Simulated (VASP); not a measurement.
# Ni (Fm-3m) in VASP: notebook

The runs below take Ni through single point, with PBE.

Everything below comes from runs of VASP 6.6.1. Logs are shortened: lines on timing, memory, paths and dates and some standing lists are left out, and cuts for length are marked.

## (1) The cell of the first run

Symmetry: Fm-3m, No. 225, cubic system. The conventional cell has a = 3.536 Å, b = 3.536 Å, c = 3.536 Å, α = 90.00°, β = 90.00°, γ = 90.00°. Ni (site symmetry m-3m) has 12 Ni at 2.50 Å within 3.3 Å.

## (2) Single point, PBE, collinear spin

INCAR

```
  PREC = Accurate
  ENCUT = 520
  EDIFF = 1E-6
  ISMEAR = 0
  SIGMA = 0.1
  LREAL = False
  LASPH = True
  NELM = 150
  ALGO = Normal
  ISIF = 2
  LWAVE = False
  LCHARG = False
  ISPIN = 2
  MAGMOM = 0 2
  LORBIT = 11
  LMAXMIX = 4
  GGA = PE
  ISYM = 0
  NBANDS = 21
```

KPOINTS

```
regular mesh
0
Gamma
  13 8 11
```

POSCAR

```
Ni
1.0
    0.0000000000     -1.7677500000     -1.7677500000
   -3.5355000000     -1.7677500000     -1.7677500000
    0.0000000000      1.7677500000     -1.7677500000
Ni
2
Direct
    0.0000000000      0.0000000000      0.0000000000
    0.0000000000      0.5000000000      0.5000000000
```

Potentials or basis: VASP PAW PBE potentials, release 64 (Ni).

Run with:

```console
$ cat potpaw_PBE.64/Ni/POTCAR > POTCAR
$ mpirun -np 1 vasp_std > vasp.out
```

OUTCAR:

```text
PREC = Accurate
   ENCUT = 520
   EDIFF = 1E-6
   ISMEAR = 0
   LREAL = False
   LASPH = True
   NELM = 150
   ISIF = 2
   ISPIN = 2
   LORBIT = 11
   GGA = PE
   ISYM = 0

 ion  position               nearest neighbor table
   1  0.000  0.000  0.000-   2 2.50   2 2.50   2 2.50   2 2.50   2 2.50   2 2.50   2 2.50   2 2.50

   2  0.000  0.500  0.500-   1 2.50   1 2.50   1 2.50   1 2.50   1 2.50   1 2.50   1 2.50   1 2.50

IMPORTANT INFORMATION: All symmetrisations will be switched off!
NOSYMM: (Re-)initialisation of all symmetry stuff for point group C_1.

----------------------------------------------------------------------------------------

                                     Primitive cell

  volume of cell :      22.0965

  direct lattice vectors                    reciprocal lattice vectors
     0.000000000 -1.767750000 -1.767750000     0.282845425 -0.282845425 -0.282845425
    -3.535500000 -1.767750000 -1.767750000    -0.282845425  0.000000000  0.000000000
     0.000000000  1.767750000 -1.767750000     0.000000000  0.282845425 -0.282845425

  length of vectors
     2.499976025  4.330085493  2.499976025     0.489902647  0.282845425  0.400003836

  position of ions in fractional coordinates (direct lattice)
     0.000000000  0.000000000  0.000000000
     0.000000000  0.500000000  0.500000000

  ion indices of the primitive-cell ions
   primitive index   ion index
                 1           1
                 2           2

----------------------------------------------------------------------------------------

 KPOINTS: regular mesh

Automatic generation of k-mesh.
 Grid dimensions read from file:
 generate k-points for:   13    8   11

 Generating k-lattice:

  Cartesian coordinates                     Fractional coordinates (reciprocal lattice)
     0.021757340 -0.021757340 -0.021757340     0.076923077  0.000000000  0.000000000
    -0.035355678  0.000000000  0.000000000     0.000000000  0.125000000  0.000000000
     0.000000000  0.025713220 -0.025713220     0.000000000  0.000000000  0.090909091

  Length of vectors
     0.037684819  0.035355678  0.036363985

  Shift w.r.t. Gamma in fractional coordinates (k-lattice)
     0.000000000  0.000000000  0.000000000

 -----------------------------------------------------------------------------
|                                                                             |
|           W    W    AA    RRRRR   N    N  II  N    N   GGGG   !!!           |
|           W    W   A  A   R    R  NN   N  II  NN   N  G    G  !!!           |
|           W    W  A    A  R    R  N N  N  II  N N  N  G       !!!           |
|           W WW W  AAAAAA  RRRRR   N  N N  II  N  N N  G  GGG   !            |
|           WW  WW  A    A  R   R   N   NN  II  N   NN  G    G                |
|           W    W  A    A  R    R  N    N  II  N    N   GGGG   !!!           |
|                                                                             |
|     Your reciprocal lattice and k-lattice belong to different lattice       |
|     classes:                                                                |
|                                                                             |
|        The reciprocal lattice is simple tetragonal,                         |
|        whereas your k-lattice is simple monoclinic.                         |
|                                                                             |
|     Results are often still useful ...                                      |
|                                                                             |
 -----------------------------------------------------------------------------

 WARNING: IBZKPT: internal override: KBLOWUP is changed to .FALSE.
      ... skipping the blow-up phase ...

 Subroutine IBZKPT returns following result:
 ===========================================

 Found    573 irreducible k-points:

 Following reciprocal coordinates:
            Coordinates               Weight
  0.000000  0.000000  0.000000      1.000000
  0.076923  0.000000  0.000000      2.000000
  0.153846  0.000000  0.000000      2.000000
  0.230769  0.000000  0.000000      2.000000
  0.307692  0.000000  0.000000      2.000000
  0.384615  0.000000  0.000000      2.000000
[... 16 lines left out ...]
  0.153846  0.250000  0.000000      2.000000
  0.230769  0.250000  0.000000      2.000000
 [... further k-points ...]
   k-points           NKPTS =    573   k-points in BZ     NKDIM =    573   number of bands    NBANDS=     21
   number of dos      NEDOS =    301   number of ions     NIONS =      2
   total plane-waves  NPLWV =  12800
   dimension x,y,z NGX =    20 NGY =   32 NGZ =   20
   dimension x,y,z NGXF=    40 NGYF=   64 NGZF=   40
   ions per type =               2
   NGX,Y,Z   is equivalent  to a cutoff of  13.30, 12.29, 13.30 a.u.
   NGXF,Y,Z  is equivalent  to a cutoff of  26.60, 24.57, 26.60 a.u.
 SYSTEM =  unknown system
   PREC   = accura    normal or accurate (medium, high low for compatibility)
   ISTART =      0    job   : 0-new  1-cont  2-samecut
   ICHARG =      2    charge: 1-file 2-atom 10-const
   ISPIN  =      2    spin polarized calculation?
   LNONCOLLINEAR =      F non collinear calculations
   LSORBIT =      F    spin-orbit coupling
   LASPH  =      T    aspherical Exc in radial PAW
   ENCUT  =  520.0 eV  38.22 Ry    6.18 a.u.   4.65  8.05  4.65*2*pi/ulx,y,z
   NELM   =    150;   NELMIN=  2; NELMDL= -5     # of ELM steps
   EDIFF  = 0.1E-05   stopping-criterion for ELM
   LREAL  =      F    real-space projection
   EDIFFG = 0.1E-04   stopping-criterion for IOM
   NSW    =      0    number of steps for IOM
   IBRION =     -1    ionic relax: 0-MD 1-quasi-New 2-CG
   NFREE  =      0    steps in history (QN), initial steepest desc. (CG)
   ISIF   =      2    stress and relaxation
   ISYM   =      0    0-nonsym 1-usesym 2-fastsym
   POTIM  = 0.5000    time-step for ionic-motion
   TEBEG  =    0.0;   TEEND  =   0.0 temperature during run
   PSTRESS=    0.0 pullay stress
   NELECT =      20.0000    total number of electrons
   NUPDOWN=      -1.0000    fix difference up-down
   EMIN   =  10.00;   EMAX   =-10.00  energy-range for DOS
   EFERMI =   0.00;   METHOD = LEGACY
   ISMEAR =     0;   SIGMA  =   0.10  broadening in eV -4-tet -1-fermi 0-gaus
   EFERMI_NEDOS =   21; number of points for ismear=-14 and -15
   IALGO  =     38    algorithm
   IMIX   =      4    mixing-type and parameters
     AMIX     =   0.40;   BMIX     =  1.00
     AMIX_MAG =   1.60;   BMIX_MAG =  1.00
  volume/ion in A,a.u.               =      11.05        74.56
  Fermi-wavevector in a.u.,A,eV,Ry     =   1.583595  2.992560 34.120303  2.507772
  Thomas-Fermi vector in A             =   2.683341
   LORBIT       =     11    0 simple, 1 ext, 2 COOP (PROOUT), +10 PAW based schemes
   GGA     = PE    functional components
   LHFCALC =     F    Hartree Fock is set to
   AEXX    =    0.0000 exact exchange contribution
   IVDW    =     0    specifies the selected vdW correction
   LEPSILON=     F    determine dielectric tensor
   LRPA    =     F    only Hartree local field effects (RPA)
 spin polarized calculation
 Gauss-broadening in eV      SIGMA  =   0.10
  energy-cutoff  :      520.00
  volume of cell :       22.10
 maximum number of plane-waves:       613
   NGX =  9   NGY = 17   NGZ =  9

 number of electron      19.9999987 magnetization       1.2463866

 Free energy of the ion-electron system (eV)
  ---------------------------------------------------
  ext. energy  EPLUGINS =         0.00000000
  ---------------------------------------------------
  free energy    TOTEN  =       -10.94747770 eV

  energy without entropy =      -10.93027250  energy(sigma->0) =      -10.93887510

 E-fermi :   9.1606     XC(G=0): -13.1654

 val. band max:        9.1602670715   @ k =   0.4615   0.5000   0.2727
 cond. band min:       9.1610059635   @ k =  -0.2308   0.5000   0.1818
 fundamental gap:      0.0007388920
 Fermi energy:         9.1606468318

 spin component 1

 k-point     1 :       0.0000    0.0000    0.0000
  band No.  band energies     occupation
      1       0.2572      1.00000
      2       4.6055      1.00000
      3       5.0446      1.00000
      4       6.7624      1.00000
      5       6.7627      1.00000
      6       6.7655      1.00000
[... 13 lines left out ...]
     20      36.4949      0.00000
     21      36.4954      0.00000

 k-point     2 :       0.0769    0.0000    0.0000
  band No.  band energies     occupation
      1       0.4856      1.00000
      2       4.6899      1.00000
      3       5.1171      1.00000
      4       6.7055      1.00000
      5       6.8119      1.00000
      6       6.8150      1.00000
[... 13 lines left out ...]
     20      35.9779      0.00000
     21      35.9782      0.00000

 k-point     3 :       0.1538    0.0000    0.0000
  band No.  band energies     occupation
      1       1.1510      1.00000
      2       4.9190      1.00000
      3       5.3224      1.00000
      4       6.5677      1.00000
      5       6.9229      1.00000
      6       6.9263      1.00000
[... 13 lines left out ...]
     20      35.1463      0.00000
     21      36.1176      0.00000
[... 457 lines left out ...]
 k-point    23 :       0.1538    0.2500    0.0000
  band No.  band energies     occupation
      1       0.9743      1.00000
      2       4.9102      1.00000
      3       5.2715      1.00000
      4       6.5956      1.00000
      5       6.8994      1.00000
      6       6.9087      1.00000
[... 13 lines left out ...]
     20      36.0128      0.00000
     21      36.2237      0.00000

 k-point    24 :       0.2308    0.2500    0.0000
  band No.  band energies     occupation
      1       1.5861      1.00000
      2       5.1943      1.00000
      3       5.4563      1.00000
      4       6.4456      1.00000
      5       6.9927      1.00000
      6       7.0275      1.00000
[... 13 lines left out ...]
     20      37.8925      0.00000
     21      38.1684      0.00000

 [... further k-points ...]

 spin component 2

 k-point     1 :       0.0000    0.0000    0.0000
  band No.  band energies     occupation
      1       0.2207      1.00000
      2       4.9463      1.00000
      3       5.6592      1.00000
      4       7.5138      1.00000
      5       7.5167      1.00000
      6       7.5170      1.00000
[... 13 lines left out ...]
     20      36.4766      0.00000
     21      36.4768      0.00000

 k-point     2 :       0.0769    0.0000    0.0000
  band No.  band energies     occupation
      1       0.4493      1.00000
      2       5.0279      1.00000
      3       5.7320      1.00000
      4       7.4521      1.00000
      5       7.5648      1.00000
      6       7.5679      1.00000
[... 13 lines left out ...]
     20      35.9960      0.00000
     21      35.9963      0.00000

 k-point     3 :       0.1538    0.0000    0.0000
  band No.  band energies     occupation
      1       1.1175      1.00000
      2       5.2551      1.00000
      3       5.9272      1.00000
      4       7.2896      1.00000
      5       7.6697      1.00000
      6       7.6734      1.00000
[... 13 lines left out ...]
     20      35.2041      0.00000
     21      36.2129      0.00000
[... 457 lines left out ...]
 k-point    23 :       0.1538    0.2500    0.0000
  band No.  band energies     occupation
      1       0.9395      1.00000
      2       5.2610      1.00000
      3       5.8758      1.00000
      4       7.3211      1.00000
      5       7.6551      1.00000
      6       7.6563      1.00000
[... 13 lines left out ...]
     20      36.1094      0.00000
     21      36.2580      0.00000

 k-point    24 :       0.2308    0.2500    0.0000
  band No.  band energies     occupation
      1       1.5549      1.00000
      2       5.5933      1.00000
      3       6.0180      1.00000
      4       7.1577      1.00000
      5       7.7059      1.00000
      6       7.7953      1.00000
[... 13 lines left out ...]
     20      37.8575      0.00000
     21      38.1337      0.00000

 [... further k-points ...]
[... 5 lines left out ...]
  --------------------------------------------------------------------------------------
  -------------------------------------------------------------------------------------
  Total       -0.3692563     -0.3963091     -0.3963153     -0.0032554      0.0009412     -0.0032556
  in kB      -26.7741644    -28.7357233    -28.7361711     -0.2360421      0.0682470     -0.2360617
  external PRESSURE =     -28.0820196 kB  Pullay stress =       0.0000000 kB

 VOLUME and BASIS-vectors are now :
 -----------------------------------------------------------------------------
  energy-cutoff  :      520.00
  volume of cell :       22.10
      direct lattice vectors                 reciprocal lattice vectors
     0.000000000 -1.767750000 -1.767750000     0.282845425 -0.282845425 -0.282845425
    -3.535500000 -1.767750000 -1.767750000    -0.282845425  0.000000000  0.000000000
     0.000000000  1.767750000 -1.767750000     0.000000000  0.282845425 -0.282845425

 POSITION                                       TOTAL-FORCE (eV/Angst)
 -----------------------------------------------------------------------------------
      0.00000      0.00000      0.00000         0.000000      0.000000     -0.000000
     -1.76775      0.00000     -1.76775        -0.000000     -0.000000      0.000000
 -----------------------------------------------------------------------------------
    total drift:                               -0.000000     -0.000001      0.000000

  FREE ENERGIE OF THE ION-ELECTRON SYSTEM (eV)
  ---------------------------------------------------
  free  energy   TOTEN  =       -10.9474776982 eV

  energy  without entropy=      -10.9302725035  energy(sigma->0) =      -10.93887510

 total charge

# of ion       s       p       d       tot
------------------------------------------
    1        0.491   0.485   8.307   9.283
    2        0.491   0.485   8.308   9.283
--------------------------------------------------
tot          0.982   0.969  16.615  18.566

 magnetization (x)

# of ion       s       p       d       tot
------------------------------------------
    1       -0.007  -0.025   0.668   0.636
    2       -0.007  -0.025   0.668   0.636
--------------------------------------------------
tot         -0.013  -0.049   1.335   1.273
```

Wall time 3.6 min (1 thread of Intel Xeon 6975P-C (Granite Rapids), shared host); peak memory 0.44 GiB.

What came out:

```yaml
Free_energy: -10.9475 eV
Pressure: -2.8 GPa
Net_moment: 1.25 μB per cell
Site_moments: Ni +0.64 μB
Valence_electrons_inside_the_program's_atomic_spheres: Ni 9.28
```

Stress tensor (GPa, compression positive):
```
-2.68 -0.02 -0.02
-0.02 -2.87  0.01
-0.02  0.01 -2.87
```

## (3) Single point, PBE

INCAR

```
SYSTEM = Ni
PREC = Accurate ; ENCUT = 520
EDIFF = 1E-7 ; ISMEAR = 0
SIGMA = 0.1 ; LREAL = .False.
LASPH = .True. ; NELM = 60
ALGO = Normal ; ISIF = 2
LWAVE = .False. ; LCHARG = .False.
GGA = PE ; NBANDS = 17
ISYM = 0
```

KPOINTS

```
regular mesh
0
Gamma
  13 8 11
  0 0 0
```

POSCAR is that of step 2.

Potentials or basis: VASP PAW PBE potentials, release 64 (Ni).

Run with:

```console
$ cat potpaw_PBE.64/Ni/POTCAR > POTCAR
$ mpirun -np 1 vasp_std > vasp.out
```

Run time: 6.8 min. Hardware: 1 thread of AMD EPYC, shared host; peak memory 0.25 GiB.

Results (log left out):

```
Free energy            : -10.8360 eV
Pressure               : -3.8 GPa
Band gap on the k mesh : zero (bands 10 and 11 overlap by 0.68 eV)
```

Levels at points of the mesh, in eV from the Fermi level:
| k point | band 6 | band 7 | band 8 | band 9 | band 10 | band 11 | band 12 | band 13 | band 14 | band 15 |
| --- | --- | --- | --- | --- | --- | --- | --- | --- | --- | --- |
| (0.00, 0.00, 0.00) | -1.80 | -0.73 | -0.73 | -0.02 | 0.17 | 0.17 | 2.62 | 9.41 | 14.88 | 14.88 |
| (0.00, 0.50, 0.00) | -1.36 | -0.97 | -0.97 | -0.96 | -0.96 | -0.38 | -0.38 | 19.30 | 19.30 | 19.30 |

Caveat: the cell stands under tension; the run has no spin polarisation. Spin polarisation is off, so any magnetic state and its effect on volume and gap are missing.

## (4) Single point, PBE, collinear spin, ferromagnetic start

INCAR

```
SYSTEM = Ni
PREC = Accurate
ENCUT = 520
EDIFF = 1E-6
ISMEAR = 0
SIGMA = 0.1
LREAL = .FALSE.
LASPH = .TRUE.
NELM = 150
ALGO = Normal
ISIF = 2
LWAVE = .FALSE.
LCHARG = .TRUE.
ISPIN = 2
MAGMOM = 2 2
LORBIT = 11
LMAXMIX = 4
GGA = PE
LELF = .TRUE.
LVHAR = .TRUE.
NBANDS = 21
ISYM = 0
```

KPOINTS

```
Automatic mesh
0
G
  13 8 11
  0 0 0
```

POSCAR is that of step 3.

Run with:

```console
$ cat potpaw_PBE.64/Ni/POTCAR > POTCAR
$ mpirun -np 1 vasp_std > vasp.out
```

Run time: 7.5 min. Hardware: 1 thread of Intel Xeon Platinum 8259CL at 2.50GHz (Skylake/Cascade Lake), shared host; peak memory 0.44 GiB.

It converged, with:

- Free energy: -10.9475 eV
- Pressure: -2.9 GPa
- Net moment: 1.25 μB per cell
- Site moments: Ni +0.64 μB
- Valence electrons inside the program's atomic spheres: Ni 9.28

Stress tensor (GPa, compression positive):
```
-2.81 -0.02 -0.02
-0.02 -3.01  0.01
-0.02  0.01 -3.01
```

Levels at points of the mesh, in eV from the Fermi level:
Spin up:
```tsv
k point	band 8	band 9	band 10	band 11	band 12	band 13	band 14	band 15
(0.00, 0.00, 0.00)	-1.24	-0.55	-0.49	-0.48	2.44	9.08	14.68	14.68
(0.00, 0.50, 0.00)	-1.58	-1.58	-1.58	-0.90	-0.90	19.06	19.06	19.06
```
Spin down:
| k point | band 7 | band 8 | band 9 | band 10 | band 11 | band 12 | band 13 | band 14 |
| --- | --- | --- | --- | --- | --- | --- | --- | --- |
| (0.00, 0.00, 0.00) | -0.66 | -0.66 | 0.05 | 0.38 | 0.38 | 2.40 | 9.32 | 14.69 |
| (0.00, 0.50, 0.00) | -0.79 | -0.79 | -0.79 | -0.79 | -0.31 | -0.31 | 19.13 | 19.13 |

## (5) The runs side by side

```csv
spin,gap on the mesh (eV),pressure (GPa),moment (μB)
collinear,none,-2.8,1.25
off,none,-3.8,-
"collinear, ferromagnetic start",none,-2.9,1.25
```

Alike in all rows: task single point; level PBE; potentials or basis VASP PAW PBE potentials, release 64 (Ni); cell as given; k mesh 13 × 8 × 11; cutoff (eV) 520; smearing gaussian 0.1 eV.

Caveats: the cell stands under tension (at least some runs).

Absolute energies hang on the potentials; compare differences alone.
